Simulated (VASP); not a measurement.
# In2SbAs (P-4m2) in VASP: single point with r2SCAN

Aim: the single point of In2SbAs with r2SCAN.

Program: VASP 6.6.1. These are calculated values, not measurements. Logs are shortened: lines on timing, memory, paths and dates and some standing lists are left out, and cuts for length are marked.

## Step 1: The cell of the first run

The structure is tetragonal, space group P-4m2 (No. 115). Conventional cell: a = 4.482 Å, b = 4.482 Å, c = 6.333 Å, α = 90.00°, β = 90.00°, γ = 90.00°. Within 3.5 Å of As (site symmetry -4m2) lie 4 In at 2.68 Å. In (site symmetry 2mm) has 2 As at 2.68 Å and 2 Sb at 2.81 Å within 3.5 Å. Sb (site symmetry -4m2) has 4 In at 2.81 Å within 3.7 Å.

## Step 2: Single point, r2SCAN

POSCAR reads:

```
In2SbAs
1.0
    4.4824182390      0.0000000000      0.0000000000
    0.0000000000      4.4824182390      0.0000000000
    0.0000000000      0.0000000000      6.3331213970
As In Sb
1 2 1
Direct
    0.0000000000      0.0000000000      0.0000000000
    0.0000000000      0.5000000000      0.7668656609
    0.5000000000      0.0000000000      0.2331343391
    0.5000000000      0.5000000000      0.5000000000
```

INCAR.step1 reads:

```
SYSTEM = In2SbAs
PREC = Accurate
ENCUT = 550
ISMEAR = -1
SIGMA = 0.02
LREAL = .False.
LASPH = .True.
NELM = 120
NBANDS = 26
GGA = PE
ALGO = Normal
EDIFF = 1E-5
LWAVE = .True.
LCHARG = .False.
GGA_COMPAT = .False.
```

INCAR.step2 reads:

```
SYSTEM = In2SbAs
PREC = Accurate
ENCUT = 550
EDIFF = 1E-6
ISMEAR = -1
SIGMA = 0.02
LREAL = .False.
LASPH = .True.
NELM = 120
ALGO = Normal
ISIF = 2
LWAVE = .False.
LCHARG = .False.
METAGGA = R2SCAN
LMIXTAU = .True.
NBANDS = 26
ISTART = 1
GGA_COMPAT = .False.
```

KPOINTS reads:

```
regular mesh
0
Gamma
  4 4 4
  0 0 0
```

Potentials or basis: VASP PAW PBE potentials, release 64 (As, In_d, Sb).

Launch:

```
> cat potpaw_PBE.64/As/POTCAR potpaw_PBE.64/In_d/POTCAR potpaw_PBE.64/Sb/POTCAR > POTCAR
> cp INCAR.step1 INCAR
> mpirun -np 1 vasp_std > vasp.out
> cp INCAR.step2 INCAR
> mpirun -np 1 vasp_std > vasp.out
```

OUTCAR:

```text
SYSTEM = In2SbAs
   PREC = Accurate
   ENCUT = 550
   EDIFF = 1E-6
   ISMEAR = -1
   LREAL = .False.
   LASPH = .True.
   NELM = 120
   ISIF = 2
   METAGGA = R2SCAN
   ISTART = 1

 ion  position               nearest neighbor table
   1  0.000  0.000  0.000-   2 2.68   3 2.68   2 2.68   3 2.68
   2  0.000  0.500  0.767-   1 2.68   1 2.68   4 2.81   4 2.81
   3  0.500  0.000  0.233-   1 2.68   1 2.68   4 2.81   4 2.81
   4  0.500  0.500  0.500-   2 2.81   3 2.81   3 2.81   2 2.81

  LATTYP: Found a simple tetragonal cell.
 ALAT       =     4.4824182390
 C/A-ratio  =     1.4128805166

  Lattice vectors:

 A1 = (   4.4824182390,   0.0000000000,   0.0000000000)
 A2 = (   0.0000000000,   4.4824182390,   0.0000000000)
 A3 = (   0.0000000000,   0.0000000000,   6.3331213970)

Analysis of symmetry for initial positions (statically):
=====================================================================
 Subroutine PRICEL returns:
 Original cell was already a primitive cell.

 Routine SETGRP: Setting up the symmetry group for a
 simple tetragonal supercell.

 Subroutine GETGRP returns: Found  8 space group operations
 (whereof  8 operations were pure point group operations)
 out of a pool of 16 trial point group operations.

The static configuration has the point symmetry D_2d.

Analysis of symmetry for dynamics (positions and initial velocities):
=====================================================================
 Subroutine PRICEL returns:
 Original cell was already a primitive cell.

 Routine SETGRP: Setting up the symmetry group for a
 simple tetragonal supercell.

 Subroutine GETGRP returns: Found  8 space group operations
 (whereof  8 operations were pure point group operations)
 out of a pool of 16 trial point group operations.

The dynamic configuration has the point symmetry D_2d.

 Subroutine INISYM returns: Found  8 space group operations
 (whereof  8 operations are pure point group operations),
 and found     1 'primitive' translations

----------------------------------------------------------------------------------------

                                     Primitive cell

  volume of cell :     127.2455

  direct lattice vectors                    reciprocal lattice vectors
[... 79 lines left out ...]
   LNONCOLLINEAR =      F non collinear calculations
   LSORBIT =      F    spin-orbit coupling
   LASPH  =      T    aspherical Exc in radial PAW
   ENCUT  =  550.0 eV  40.42 Ry    6.36 a.u.   8.57  8.57 12.11*2*pi/ulx,y,z
   NELM   =    120;   NELMIN=  2; NELMDL=  0     # of ELM steps
   EDIFF  = 0.1E-05   stopping-criterion for ELM
   LREAL  =      F    real-space projection
   EDIFFG = 0.1E-04   stopping-criterion for IOM
   NSW    =      0    number of steps for IOM
   IBRION =     -1    ionic relax: 0-MD 1-quasi-New 2-CG
   NFREE  =      0    steps in history (QN), initial steepest desc. (CG)
   ISIF   =      2    stress and relaxation
   ISYM   =      2    0-nonsym 1-usesym 2-fastsym
   POTIM  = 0.5000    time-step for ionic-motion
   TEBEG  =    0.0;   TEEND  =   0.0 temperature during run
   PSTRESS=    0.0 pullay stress
   NELECT =      36.0000    total number of electrons
   NUPDOWN=      -1.0000    fix difference up-down
   EMIN   =  10.00;   EMAX   =-10.00  energy-range for DOS
   EFERMI =   0.00;   METHOD = LEGACY
   ISMEAR =    -1;   SIGMA  =   0.02  broadening in eV -4-tet -1-fermi 0-gaus
   EFERMI_NEDOS =   21; number of points for ismear=-14 and -15
   IALGO  =     38    algorithm
   IMIX   =      4    mixing-type and parameters
     AMIX     =   0.40;   BMIX     =  1.00
     AMIX_MAG =   1.60;   BMIX_MAG =  1.00
  volume/ion in A,a.u.               =      31.81       214.67
  Fermi-wavevector in a.u.,A,eV,Ry     =   1.074719  2.030924 15.715005  1.155020
  Thomas-Fermi vector in A             =   2.210555
   LORBIT       =      0    0 simple, 1 ext, 2 COOP (PROOUT), +10 PAW based schemes
   METAGGA = R2SCAN    functional components
   LHFCALC =     F    Hartree Fock is set to
   AEXX    =    0.0000 exact exchange contribution
   IVDW    =     0    specifies the selected vdW correction
   LEPSILON=     F    determine dielectric tensor
   LRPA    =     F    only Hartree local field effects (RPA)
 non-spin polarized calculation
  energy-cutoff  :      550.00
  volume of cell :      127.25
 maximum number of plane-waves:      3768
 NGX is ok and might be reduce to    36
   NGX = 17   NGY = 17   NGZ = 25

 number of electron      36.0000011 magnetization

 Free energy of the ion-electron system (eV)
  ---------------------------------------------------
  ext. energy  EPLUGINS =         0.00000000
  ---------------------------------------------------
  free energy    TOTEN  =       -86.63856540 eV

  energy without entropy =      -86.63761405  energy(sigma->0) =      -86.63808972

 E-fermi :   4.3688     XC(G=0):  -9.2865

 val. band max:        4.3676276102   @ k =   0.0000   0.0000   0.0000
 cond. band min:       4.8831760789   @ k =   0.5000   0.0000   0.5000
 fundamental gap:      0.5155484687
 Fermi energy:         4.3688382765

 k-point     1 :       0.0000    0.0000    0.0000
  band No.  band energies     occupation
      1     -10.7439      2.00000
      2     -10.6282      2.00000
      3     -10.6282      2.00000
      4     -10.6189      2.00000
      5     -10.5667      2.00000
      6     -10.5667      2.00000
[... 511 lines left out ...]
     25      10.2181      0.00000
     26      10.2181      0.00000

------------------------ aborting loop because EDIFF is reached ----------------------------------------

  FORCE on cell =-STRESS in cart. coord.  units (eV):
  Direction    XX          YY          ZZ          XY          YZ          ZX
  --------------------------------------------------------------------------------------
  -------------------------------------------------------------------------------------
  Total        0.2282918      0.2282918     -0.0862723      0.0000000      0.0000000      0.0000000
  in kB        2.8744734      2.8744734     -1.0862738      0.0000000      0.0000000      0.0000000
  external PRESSURE =       1.5542243 kB  Pullay stress =       0.0000000 kB

 VOLUME and BASIS-vectors are now :
 -----------------------------------------------------------------------------
  energy-cutoff  :      550.00
  volume of cell :      127.25
      direct lattice vectors                 reciprocal lattice vectors
     4.482418239  0.000000000  0.000000000     0.223093863  0.000000000  0.000000000
     0.000000000  4.482418239  0.000000000     0.000000000  0.223093863  0.000000000
     0.000000000  0.000000000  6.333121397     0.000000000  0.000000000  0.157900021

 POSITION                                       TOTAL-FORCE (eV/Angst)
 -----------------------------------------------------------------------------------
      0.00000      0.00000      0.00000        -0.000000     -0.000000      0.000000
      0.00000      2.24121      4.85665         0.000000     -0.000000      0.021793
      2.24121      0.00000      1.47647        -0.000000     -0.000000     -0.021793
      2.24121      2.24121      3.16656        -0.000000      0.000000      0.000000
 -----------------------------------------------------------------------------------
    total drift:                                0.000000     -0.000000      0.000000

  FREE ENERGIE OF THE ION-ELECTRON SYSTEM (eV)
  ---------------------------------------------------
  free  energy   TOTEN  =       -86.6385653965 eV

  energy  without entropy=      -86.6376140524  energy(sigma->0) =      -86.63808972
```

Run time: 2.8 min. Hardware: 1 thread of Intel Xeon 8481C, shared host; peak memory 0.29 GiB.

Results:

```
Free energy            : -86.6386 eV
Pressure               : 0.2 GPa
Largest force          : 0.022 eV/Å
Band gap on the k mesh : zero (filled and empty bands touch)
```

Forces on the atoms (eV/Å):
```
As   0.000  0.000  0.000
In   0.000  0.000  0.022
In   0.000  0.000 -0.022
Sb   0.000  0.000  0.000
```

Caveat: semilocal functionals underestimate gaps, and a narrow one can read as zero; the PAW data sets were made with another functional, which shifts forces and pressure a little; spin-orbit coupling is left out, which moves the levels of the heavy elements.

The gap in the log of VASP goes by the Fermi energy; the results here count the filled bands.